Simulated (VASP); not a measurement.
# BeTe (F-43m) in VASP: further runs, part 2 of 2

VASP 6.6.1. The steps go on from the part before.

**3. Single point, PBE**

INCAR reads:

```
SYSTEM = BeTe
  PREC = Accurate
  ENCUT = 600
  EDIFF = 1E-6
  ISMEAR = 0
  SIGMA = 0.02
  LREAL = .False.
  LASPH = .True.
  NELM = 120
  ALGO = Normal
  ISIF = 2
  LWAVE = .False.
  LCHARG = .False.
  GGA = PE
  NBANDS = 11
  GGA_COMPAT = .False.
```

KPOINTS reads:

```
regular mesh
0
Gamma
  8 8 8
  0 0 0
```

POSCAR reads:

```
BeTe
1.0
    0.0000000000      2.8321709871      2.8321709871
    2.8321709871      0.0000000000      2.8321709871
    2.8321709871      2.8321709871      0.0000000000
Be Te
1 1
Direct
    0.0000000000      0.0000000000      0.0000000000
    0.2500000000      0.2500000000      0.2500000000
```

Potentials or basis: VASP PAW PBE potentials, release 64 (Be, Te).

Started as:

```console
$ cat potpaw_PBE.64/Be/POTCAR potpaw_PBE.64/Te/POTCAR > POTCAR
$ mpirun -np 1 vasp_std > vasp.out
```

OUTCAR:

```text
SYSTEM = BeTe
   PREC = Accurate
   ENCUT = 600
   EDIFF = 1E-6
   ISMEAR = 0
   LREAL = .False.
   LASPH = .True.
   NELM = 120
   ISIF = 2
   GGA = PE

 ion  position               nearest neighbor table
   1  0.000  0.000  0.000-   2 2.45   2 2.45   2 2.45   2 2.45
   2  0.250  0.250  0.250-   1 2.45   1 2.45   1 2.45   1 2.45

  LATTYP: Found a face centered cubic cell.
 ALAT       =     5.6643419742

  Lattice vectors:

 A1 = (   0.0000000000,   2.8321709871,   2.8321709871)
 A2 = (   2.8321709871,   0.0000000000,   2.8321709871)
 A3 = (   2.8321709871,   2.8321709871,   0.0000000000)

Analysis of symmetry for initial positions (statically):
=====================================================================
 Subroutine PRICEL returns:
 Original cell was already a primitive cell.

 Routine SETGRP: Setting up the symmetry group for a
 face centered cubic supercell.

 Subroutine GETGRP returns: Found 24 space group operations
 (whereof 24 operations were pure point group operations)
 out of a pool of 48 trial point group operations.

The static configuration has the point symmetry T_d .

Analysis of symmetry for dynamics (positions and initial velocities):
[... 171 lines left out ...]
      4       4.9055      2.00000
      5       8.5292      0.00000
      6       8.5292      0.00000
      7       8.5292      0.00000
      8       8.6021      0.00000
      9      13.1964      0.00000
     10      15.1142      0.00000
     11      15.1142      0.00000
[... 309 lines left out ...]
 k-point    24 :      -0.3750    0.2500    0.1250
  band No.  band energies     occupation
      1      -5.7452      2.00000
      2      -0.1150      2.00000
      3       2.0710      2.00000
      4       3.0500      2.00000
      5       9.0879      0.00000
      6       9.2954      0.00000
      7      11.5184      0.00000
      8      12.6006      0.00000
      9      13.3798      0.00000
     10      16.4221      0.00000
     11      16.7603      0.00000

 [... further k-points ...]

------------------------ aborting loop because EDIFF is reached ----------------------------------------

  FORCE on cell =-STRESS in cart. coord.  units (eV):
  Direction    XX          YY          ZZ          XY          YZ          ZX
  --------------------------------------------------------------------------------------
  -------------------------------------------------------------------------------------
  Total        0.0341624      0.0341624      0.0341624      0.0000000      0.0000000     -0.0000000
  in kB        1.2046778      1.2046778      1.2046778      0.0000000      0.0000000     -0.0000000
  external PRESSURE =       1.2046778 kB  Pullay stress =       0.0000000 kB

 VOLUME and BASIS-vectors are now :
 -----------------------------------------------------------------------------
  energy-cutoff  :      600.00
  volume of cell :       45.43
      direct lattice vectors                 reciprocal lattice vectors
     0.000000000  2.832170987  2.832170987    -0.176543013  0.176543013  0.176543013
     2.832170987  0.000000000  2.832170987     0.176543013 -0.176543013  0.176543013
     2.832170987  2.832170987  0.000000000     0.176543013  0.176543013 -0.176543013

 POSITION                                       TOTAL-FORCE (eV/Angst)
 -----------------------------------------------------------------------------------
      0.00000      0.00000      0.00000         0.000000     -0.000000     -0.000000
      1.41609      1.41609      1.41609        -0.000000      0.000000      0.000000
 -----------------------------------------------------------------------------------
    total drift:                                0.000000      0.000000      0.000000

  FREE ENERGIE OF THE ION-ELECTRON SYSTEM (eV)
  ---------------------------------------------------
  free  energy   TOTEN  =        -7.6245069292 eV

  energy  without entropy=       -7.6245069292  energy(sigma->0) =       -7.62450693
```

Wall time 12 s (1 thread of Intel Xeon 8259CL, shared host); peak memory 0.18 GiB.

Results:

| Item | Value |
| --- | --- |
| Free energy | -7.6245 eV |
| Pressure | 0.1 GPa |
| Band gap on the k mesh | 2.02 eV (least direct gap 3.62 eV) |

Levels at points of the mesh, in eV from the valence-band top:
| k point | band 2 | band 3 | band 4 | band 5 | band 6 | band 7 |
| --- | --- | --- | --- | --- | --- | --- |
| (0.00, 0.00, 0.00) | 0.00 | 0.00 | 0.00 | 3.62 | 3.62 | 3.62 |
| (0.50, 0.00, 0.00) | -5.43 | -1.10 | -1.10 | 3.03 | 4.60 | 4.60 |
| (0.50, 0.50, 0.00) | -5.02 | -2.58 | -2.58 | 2.02 | 2.69 | 9.60 |

Caveat: spin-orbit coupling is left out, which moves the levels of the heavy elements. A k mesh can miss the band edges.

**4. Single point, PBE**

INCAR reads:

```
PREC     = Accurate       # precision mode
ENCUT    = 600            # plane-wave cutoff, eV
EDIFF    = 1E-6           # SCF threshold, eV
ISMEAR   = 0              # smearing method
SIGMA    = 0.02           # smearing width, eV
LREAL    = F              # projectors in reciprocal space
LASPH    = T              # aspherical terms in the spheres
NELM     = 120            # most SCF steps
ALGO     = Normal         # electronic algorithm
ISIF     = 2              # what is computed and relaxed
LWAVE    = F              # write WAVECAR
LCHARG   = F              # write CHGCAR
GGA      = PE             # functional
NBANDS   = 11             # bands
GGA_COMPAT= F
```

KPOINTS reads:

```
regular mesh
0
Gamma
  8 8 8
```

POSCAR is that of step 3.

Started as:

```console
$ cat potpaw_PBE.64/Be/POTCAR potpaw_PBE.64/Te/POTCAR > POTCAR
$ mpirun -np 1 vasp_std > vasp.out
```

It took 14 s on 1 thread of Intel Xeon 8259CL, shared host; peak memory 0.18 GiB.

It converged, with:

```yaml
Free_energy: -7.6245 eV
Pressure: 0.1 GPa
Band_gap_on_the_k_mesh: 2.02 eV (least direct gap 3.62 eV)
```

Levels at points of the mesh, in eV from the valence-band top:
```csv
k point,band 1,band 2,band 3,band 4,band 5,band 6,band 7,band 8,band 9
"(0.00, 0.00, 0.00)",-12.18,0.00,0.00,0.00,3.62,3.62,3.62,3.70,8.29
"(0.50, 0.00, 0.00)",-10.88,-5.43,-1.10,-1.10,3.03,4.60,4.60,7.82,10.86
"(0.50, 0.50, 0.00)",-10.41,-5.02,-2.58,-2.58,2.02,2.69,9.60,9.60,11.45
```

Caveat: spin-orbit coupling is left out, which moves the levels of the heavy elements. A k mesh can miss the band edges.

**5. Relaxation of cell and atoms, PBE**

INCAR reads:

```
SYSTEM = BeTe
PREC     = Accurate       ! precision mode
ENCUT    = 600            ! plane-wave cutoff, eV
EDIFF    = 1E-7           ! SCF threshold, eV
ISMEAR   = 0              ! smearing method
SIGMA    = 0.02           ! smearing width, eV
LREAL    = .FALSE.        ! projectors in reciprocal space
LASPH    = .TRUE.         ! aspherical terms in the spheres
NELM     = 120            ! most SCF steps
ALGO     = Normal         ! electronic algorithm
ISIF     = 3              ! what is computed and relaxed
LWAVE    = .FALSE.        ! write WAVECAR
LCHARG   = .FALSE.        ! write CHGCAR
GGA      = PE             ! functional
IBRION   = 2              ! ionic algorithm
NSW      = 100            ! ionic steps
EDIFFG   = -0.002         ! ionic threshold
GGA_COMPAT= .FALSE.      
NELMIN   = 4
```

KPOINTS reads:

```
Automatic mesh
0
G
  8 8 8
  0 0 0
```

POSCAR reads:

```
BeTe
1.0
    0.0000000000      2.8314587900      2.8314587900
    2.8314587900      0.0000000000      2.8314587900
    2.8314587900      2.8314587900      0.0000000000
Be Te
1 1
Direct
    0.0000000000      0.0000000000      0.0000000000
    0.2500000000      0.2500000000      0.2500000000
```

Started as:

```console
$ cat potpaw_PBE.64/Be/POTCAR potpaw_PBE.64/Te/POTCAR > POTCAR
$ mpirun -np 1 vasp_std > vasp.out
```

Run time: 23 s. Hardware: 1 thread of Intel Xeon 8259CL, shared host; peak memory 0.18 GiB.

It converged, with:

```
Free energy                           : -7.6245 eV
Relaxed volume                        : 22.76 Å³/atom
Relaxed cell                          : a = 4.008 Å, b = 4.008 Å, c = 4.008 Å, α = 60.00°, β = 60.00°, γ = 60.00°
Space group after relaxing (to 0.1 Å) : F-43m (No. 216)
Energy gained by relaxing             : 0.0 meV/atom
Ionic steps                           : 3
Pressure after relaxing               : 0.0 GPa
Band gap on the k mesh                : 2.02 eV (least direct gap 3.63 eV)
```

Final structure:
```cif
data_structure
_symmetry_space_group_name_H-M 'P 1'
_symmetry_Int_Tables_number 1
_cell_length_a 4.0081
_cell_length_b 4.0081
_cell_length_c 4.0081
_cell_angle_alpha 60.000
_cell_angle_beta 60.000
_cell_angle_gamma 60.000
_cell_volume 45.53
loop_
_atom_site_label
_atom_site_type_symbol
_atom_site_fract_x
_atom_site_fract_y
_atom_site_fract_z
_atom_site_occupancy
Be1 Be 0.00000 0.00000 0.00000 1
Te1 Te 0.25000 0.25000 0.25000 1
```

Levels at points of the mesh, in eV from the valence-band top:
```csv
k point,band 2,band 3,band 4,band 5,band 6,band 7
"(0.00, 0.00, 0.00)",0.00,0.00,0.00,3.63,3.63,3.63
"(0.50, 0.00, 0.00)",-5.42,-1.10,-1.10,3.02,4.60,4.60
"(0.50, 0.50, 0.00)",-5.01,-2.57,-2.57,2.02,2.69,9.58
```

Caveat: spin-orbit coupling is left out, which moves the levels of the heavy elements. A k mesh can miss the band edges.

**6. Summary**

| task | cell | k mesh | smearing | gap on the mesh (eV) | pressure (GPa) |
| --- | --- | --- | --- | --- | --- |
| single point | a = 4.004 Å, angles 60.0°, 2 atoms | 6 × 6 × 6 | gaussian 0.1 eV | 2.01 | 0.2 |
| single point | a = 4.005 Å, angles 60.0°, 2 atoms | 8 × 8 × 8 | gaussian 0.02 eV | 2.02 | 0.1 |
| relaxation of cell and atoms | relaxed from a = 4.004 Å, angles 60.0°, 2 atoms | 8 × 8 × 8 | gaussian 0.02 eV | 2.02 | 0.0 |

Alike in all rows: level PBE; potentials or basis VASP PAW PBE potentials, release 64 (Be, Te); no spin polarisation; cutoff (eV) 600.

Caveats: spin-orbit coupling is left out, which moves the levels of the heavy elements.

Total energies depend on the potentials used, so only differences within one code and one set of settings carry meaning.
